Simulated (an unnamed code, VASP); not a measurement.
**Two plane-wave programs on MgO**

The input INCAR:

```
SYSTEM = MgO
ALGO = Normal
EDIFF = 1E-7
EDIFFG = -0.01
ENCUT = 600
GGA = PE
IBRION = 2
ISIF = 3
ISMEAR = 0
LASPH = .True.
LCHARG = .False.
LREAL = .False.
LWAVE = .False.
NELM = 60
NSW = 100
PREC = Accurate
SIGMA = 0.05
```

The input KPOINTS:

```
k-points
0
Gamma
  12 12 8
  0 0 0
```

POSCAR

```
MgO
1.0
    3.0431267285      0.1059882601      0.1540856972
   -1.4297748386      2.6833614959      0.1471496019
    0.1405567147      0.2361454717      2.5603594135
Mg O
1 1
Direct
   -0.0395641433     -0.0504680440     -0.0380696811
    0.3728974767      0.7171347107      0.5380696811
```

Input for the unnamed code:

```yaml
crystal:
  lattice:
    - [3.0431267285, 0.1059882601, 0.1540856972]
    - [-1.4297748386, 2.6833614959, 0.1471496019]
    - [0.1405567147, 0.2361454717, 2.5603594135]
  atoms:
    - { symbol: Mg, position: [-0.0395641433, -0.050468044, -0.0380696811] }
    - { symbol: O, position: [0.3728974767, 0.7171347107, 0.5380696811] }
basis:
  ecutwfc: 420
kpoints:
  mp_grid: { grid: [12, 12, 8] }
hamiltonian:
  xc: pbe
scf:
  occupations: { method: gaussian, width: 0.05 }
output:
  forces: true
  stress: true
  eigenvalues: true
relax:
  adjacent_minimum: "off"
  f_tol: 0.01
  max_steps: 80
  cell: { stress_tol: 0.1 }
```

Change from the starting cell: all atoms moved at random, sigma 0.25 Å a component, cell strained at random, sigma 0.06; relaxed back.

Alike in both runs: task relaxation of cell and atoms; functional PBE; k mesh 12 × 12 × 8; occupations gaussian, width 0.05 eV; no spin polarisation.

|  | VASP | unnamed code |
| --- | --- | --- |
| version | VASP 6.6.1 | unnamed code |
| potentials or method | VASP PAW PBE potentials, release 64 (Mg, O) | scalar-relativistic, plane waves, PAW |
| plane-wave cutoff (eV) | 600 | 420 |
| valence electrons in the cell | 8 | 16 |

The unnamed code gave:

| Quantity | Value |
| --- | --- |
| gap on the k mesh at the Fermi level, each at its own relaxed structure (eV) | 4.46 |
| relaxed volume (Å³/atom) | 9.62 |
| relaxed length of the cell vector where the two differ most in proportion (Å) | 3.008 |

Task: Estimate VASP's values.

Result: gap on the k mesh at the Fermi level, each at its own relaxed structure (eV): 4.51; relaxed volume (Å³/atom): 9.52; relaxed length of the cell vector where the two differ most in proportion (Å): 2.984.

VASP's potentials hold 8 valence electrons a cell and the unnamed code's 16, so a difference there can come from the potentials and not from the codes.

Cost of the runs:

- unnamed code: 165 s of wall time on 1 thread of an Intel Xeon Platinum 8488C (Sapphire Rapids), started by `dft run input.yaml --threads 1 --pin off --max-ram 2560MiB --backend cpu --events-out ev --progress --plain --runs-dir out`.

Each run was timed once on a host shared with other jobs, which can slow it. The unnamed code's time covers its whole relaxation, of 17 steps. The unnamed code was a development build.
